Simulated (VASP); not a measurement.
# Rh (Fm-3m) in VASP: relaxation of cell and atoms with PBE

Aim: the relaxation of cell and atoms of Rh with PBE.

Everything below comes from runs of VASP 6.6.1. Logs are shortened: lines on timing, memory, paths and dates and some standing lists are left out, and cuts for length are marked.

## Step 1: The cell of the first run

Symmetry: Fm-3m, No. 225, cubic system. Conventional cell: a = 3.833 Å, b = 3.833 Å, c = 3.833 Å, α = 90.00°, β = 90.00°, γ = 90.00°. Within 3.6 Å of Rh (site symmetry m-3m) lie 12 Rh at 2.71 Å.

## Step 2: Relaxation of cell and atoms, PBE

Input file INCAR:

```
PREC = Accurate
ENCUT = 600
EDIFF = 1E-6
ISMEAR = 0
SIGMA = 0.1
LREAL = False
LASPH = True
NELM = 60
ALGO = Normal
ISIF = 3
LWAVE = False
LCHARG = False
GGA = PE
IBRION = 2
NSW = 80
EDIFFG = -0.01
```

Input file KPOINTS:

```
Automatic mesh
0
Gamma
  18 18 18
```

Input file POSCAR:

```
Rh
1.0
    0.0000000000      1.9167135506      1.9167135506
    1.9167135506      0.0000000000      1.9167135506
    1.9167135506      1.9167135506      0.0000000000
Rh
1
Direct
    0.0000000000      0.0000000000      0.0000000000
```

Potentials or basis: VASP PAW PBE potentials, release 64 (Rh_pv).

Launch:

```
> cat potpaw_PBE.64/Rh_pv/POTCAR > POTCAR
> mpirun -np 1 vasp_std > vasp.out
```

OUTCAR:

```text
PREC = Accurate
   ENCUT = 600
   EDIFF = 1E-6
   ISMEAR = 0
   LREAL = False
   LASPH = True
   NELM = 60
   ISIF = 3
   GGA = PE
   IBRION = 2
   NSW = 80
   EDIFFG = -0.01

 ion  position               nearest neighbor table
   1  0.000  0.000  0.000-

  LATTYP: Found a face centered cubic cell.
 ALAT       =     3.8334271012

  Lattice vectors:

 A1 = (   0.0000000000,   1.9167135506,   1.9167135506)
 A2 = (   1.9167135506,   0.0000000000,   1.9167135506)
 A3 = (   1.9167135506,   1.9167135506,   0.0000000000)

Analysis of symmetry for initial positions (statically):
=====================================================================
 Subroutine PRICEL returns:
 Original cell was already a primitive cell.

 Routine SETGRP: Setting up the symmetry group for a
 face centered cubic supercell.

 Subroutine GETGRP returns: Found 48 space group operations
 (whereof 48 operations were pure point group operations)
 out of a pool of 48 trial point group operations.

The static configuration has the point symmetry O_h .

Analysis of symmetry for dynamics (positions and initial velocities):
=====================================================================
 Subroutine PRICEL returns:
 Original cell was already a primitive cell.

 Routine SETGRP: Setting up the symmetry group for a
 face centered cubic supercell.

 Subroutine GETGRP returns: Found 48 space group operations
 (whereof 48 operations were pure point group operations)
 out of a pool of 48 trial point group operations.

The dynamic configuration has the point symmetry O_h .

 Subroutine INISYM returns: Found 48 space group operations
 (whereof 48 operations are pure point group operations),
 and found     1 'primitive' translations

----------------------------------------------------------------------------------------

                                     Primitive cell

  volume of cell :      14.0832

  direct lattice vectors                    reciprocal lattice vectors
     0.000000000  1.916713551  1.916713551    -0.260863184  0.260863184  0.260863184
     1.916713551  0.000000000  1.916713551     0.260863184 -0.260863184  0.260863184
     1.916713551  1.916713551  0.000000000     0.260863184  0.260863184 -0.260863184

  length of vectors
     2.710642298  2.710642298  2.710642298     0.451828289  0.451828289  0.451828289

  position of ions in fractional coordinates (direct lattice)
     0.000000000  0.000000000  0.000000000

  ion indices of the primitive-cell ions
   primitive index   ion index
                 1           1

----------------------------------------------------------------------------------------

 KPOINTS: Automatic mesh

Automatic generation of k-mesh.
 Grid dimensions read from file:
 generate k-points for:   18   18   18

 Generating k-lattice:

  Cartesian coordinates                     Fractional coordinates (reciprocal lattice)
    -0.014492399  0.014492399  0.014492399     0.055555556  0.000000000  0.000000000
     0.014492399 -0.014492399  0.014492399     0.000000000  0.055555556  0.000000000
     0.014492399  0.014492399 -0.014492399     0.000000000  0.000000000  0.055555556

  Length of vectors
     0.025101572  0.025101572  0.025101572

  Shift w.r.t. Gamma in fractional coordinates (k-lattice)
     0.000000000  0.000000000  0.000000000

 Subroutine IBZKPT returns following result:
 ===========================================

 Found    195 irreducible k-points:

 Following reciprocal coordinates:
            Coordinates               Weight
  0.000000  0.000000  0.000000      1.000000
  0.055556  0.000000  0.000000      8.000000
  0.111111  0.000000  0.000000      8.000000
  0.166667  0.000000  0.000000      8.000000
  0.222222  0.000000  0.000000      8.000000
  0.277778  0.000000  0.000000      8.000000
[... 16 lines left out ...]
 -0.277778  0.055556  0.000000     24.000000
 -0.222222  0.055556  0.000000     24.000000
 [... further k-points ...]
   k-points           NKPTS =    195   k-points in BZ     NKDIM =    195   number of bands    NBANDS=     11
   number of dos      NEDOS =    301   number of ions     NIONS =      1
   total plane-waves  NPLWV =  13824
   dimension x,y,z NGX =    24 NGY =   24 NGZ =   24
   dimension x,y,z NGXF=    48 NGYF=   48 NGZF=   48
   ions per type =               1
   NGX,Y,Z   is equivalent  to a cutoff of  14.72, 14.72, 14.72 a.u.
   NGXF,Y,Z  is equivalent  to a cutoff of  29.44, 29.44, 29.44 a.u.
 SYSTEM =  unknown system
   PREC   = accura    normal or accurate (medium, high low for compatibility)
   ISTART =      0    job   : 0-new  1-cont  2-samecut
   ICHARG =      2    charge: 1-file 2-atom 10-const
   ISPIN  =      1    spin polarized calculation?
   LNONCOLLINEAR =      F non collinear calculations
   LSORBIT =      F    spin-orbit coupling
   LASPH  =      T    aspherical Exc in radial PAW
   ENCUT  =  600.0 eV  44.10 Ry    6.64 a.u.   5.41  5.41  5.41*2*pi/ulx,y,z
   NELM   =     60;   NELMIN=  2; NELMDL= -5     # of ELM steps
   EDIFF  = 0.1E-05   stopping-criterion for ELM
   LREAL  =      F    real-space projection
   EDIFFG = -.1E-01   stopping-criterion for IOM
   NSW    =     80    number of steps for IOM
   IBRION =      2    ionic relax: 0-MD 1-quasi-New 2-CG
   NFREE  =      1    steps in history (QN), initial steepest desc. (CG)
   ISIF   =      3    stress and relaxation
   ISYM   =      2    0-nonsym 1-usesym 2-fastsym
   POTIM  = 0.5000    time-step for ionic-motion
   TEBEG  =    0.0;   TEEND  =   0.0 temperature during run
   PSTRESS=    0.0 pullay stress
   NELECT =      15.0000    total number of electrons
   NUPDOWN=      -1.0000    fix difference up-down
   EMIN   =  10.00;   EMAX   =-10.00  energy-range for DOS
   EFERMI =   0.00;   METHOD = LEGACY
   ISMEAR =     0;   SIGMA  =   0.10  broadening in eV -4-tet -1-fermi 0-gaus
   EFERMI_NEDOS =   21; number of points for ismear=-14 and -15
   IALGO  =     38    algorithm
   IMIX   =      4    mixing-type and parameters
     AMIX     =   0.40;   BMIX     =  1.00
     AMIX_MAG =   1.60;   BMIX_MAG =  1.00
  volume/ion in A,a.u.               =      14.08        95.04
  Fermi-wavevector in a.u.,A,eV,Ry     =   1.671878  3.159392 38.030700  2.795178
  Thomas-Fermi vector in A             =   2.757124
   LORBIT       =      0    0 simple, 1 ext, 2 COOP (PROOUT), +10 PAW based schemes
   GGA     = PE    functional components
   LHFCALC =     F    Hartree Fock is set to
   AEXX    =    0.0000 exact exchange contribution
   IVDW    =     0    specifies the selected vdW correction
   LEPSILON=     F    determine dielectric tensor
   LRPA    =     F    only Hartree local field effects (RPA)
 conjugate gradient relaxation of ions
 non-spin polarized calculation
 Gauss-broadening in eV      SIGMA  =   0.10
  energy-cutoff  :      600.00
  volume of cell :       14.08
 maximum number of plane-waves:       493
 NGX is ok and might be reduce to    24
   NGX = 11   NGY = 11   NGZ = 11

--------------------------------------- Ionic step        1  -------------------------------------------

 number of electron      15.0000000 magnetization

 Free energy of the ion-electron system (eV)
  ---------------------------------------------------
  ext. energy  EPLUGINS =         0.00000000
  ---------------------------------------------------
  free energy    TOTEN  =        -7.26183918 eV

  energy without entropy =       -7.25464016  energy(sigma->0) =       -7.25823967

------------------------ aborting loop because EDIFF is reached ----------------------------------------

  FORCE on cell =-STRESS in cart. coord.  units (eV):
  Direction    XX          YY          ZZ          XY          YZ          ZX
  --------------------------------------------------------------------------------------
  -------------------------------------------------------------------------------------
  Total       -0.0699761     -0.0699761     -0.0699761      0.0000000     -0.0000000      0.0000000
  in kB       -7.9608412     -7.9608412     -7.9608412      0.0000000     -0.0000000      0.0000000
  external PRESSURE =      -7.9608412 kB  Pullay stress =       0.0000000 kB
[... 55 lines left out ...]
  energy  without entropy=       -7.2543215953  energy(sigma->0) =       -7.25785678

--------------------------------------- Ionic step        3  -------------------------------------------

 number of electron      15.0000000 magnetization

 Free energy of the ion-electron system (eV)
  ---------------------------------------------------
  ext. energy  EPLUGINS =         0.00000000
  ---------------------------------------------------
  free energy    TOTEN  =        -7.26194975 eV

  energy without entropy =       -7.25479158  energy(sigma->0) =       -7.25837066

 E-fermi :  11.5264     XC(G=0): -13.8978

 val. band max:       11.5262611504   @ k =   0.5000   0.3889   0.0556
 cond. band min:      11.5344055177   @ k =  -0.4444   0.3333   0.1667
 fundamental gap:      0.0081443673
 Fermi energy:        11.5264479349

 k-point     1 :       0.0000    0.0000    0.0000
  band No.  band energies     occupation
      1     -34.8257      2.00000
      2     -34.8257      2.00000
      3     -34.8257      2.00000
      4       3.7187      2.00000
      5       8.5416      2.00000
      6       8.5416      2.00000
      7       8.5416      2.00000
      8      10.5584      2.00000
      9      10.5584      2.00000
     10      27.5337      0.00000
     11      32.1081      0.00000
[... 309 lines left out ...]
 k-point    24 :      -0.2222    0.0556    0.0000
  band No.  band energies     occupation
      1     -35.1540      2.00000
      2     -34.8930      2.00000
      3     -34.8634      2.00000
      4       5.5283      2.00000
      5       8.2082      2.00000
      6       8.9213      2.00000
      7       8.9724      2.00000
      8      10.3765      2.00000
      9      11.0341      2.00000
     10      26.8359      0.00000
     11      29.1457      0.00000

 [... further k-points ...]

------------------------ aborting loop because EDIFF is reached ----------------------------------------

  FORCE on cell =-STRESS in cart. coord.  units (eV):
  Direction    XX          YY          ZZ          XY          YZ          ZX
  --------------------------------------------------------------------------------------
  -------------------------------------------------------------------------------------
  Total        0.0019431      0.0019431      0.0019431      0.0000000      0.0000000      0.0000000
  in kB        0.2217524      0.2217524      0.2217524      0.0000000      0.0000000      0.0000000
  external PRESSURE =       0.2217524 kB  Pullay stress =       0.0000000 kB
[... 16 lines left out ...]
  FREE ENERGIE OF THE ION-ELECTRON SYSTEM (eV)
  ---------------------------------------------------
  free  energy   TOTEN  =        -7.2619497525 eV

  energy  without entropy=       -7.2547915773  energy(sigma->0) =       -7.25837066

 reached required accuracy - stopping structural energy minimisation
```

It took 40 s on 1 thread of AMD EPYC 9R45 (Zen 5), shared host; peak memory 0.14 GiB.

What came out:

```
Free energy                           : -7.2619 eV
Relaxed volume                        : 14.04 Å³/atom
Relaxed cell                          : a = 2.708 Å, b = 2.708 Å, c = 2.708 Å, α = 60.00°, β = 60.00°, γ = 60.00°
Space group after relaxing (to 0.1 Å) : Fm-3m (No. 225)
Energy gained by relaxing             : 0.1 meV/atom
Ionic steps                           : 3
Pressure after relaxing               : 0.0 GPa
Band gap on the k mesh                : zero (an odd number of electrons rules out a gap without spin polarisation)
```

Step by step:
```
step  energy change (eV)  largest force (eV/Å)  pressure (GPa)  volume (Å³)
   1              0.0000                0.0000           -0.80        14.08
   2              0.0004                0.0000            1.86        13.94
   3             -0.0001                0.0000            0.02        14.04
```

Final structure:
```
CELL_PARAMETERS angstrom
0.00000 1.91470 1.91470
1.91470 0.00000 1.91470
1.91470 1.91470 0.00000
ATOMIC_POSITIONS crystal
Rh 0.00000 0.00000 0.00000
```
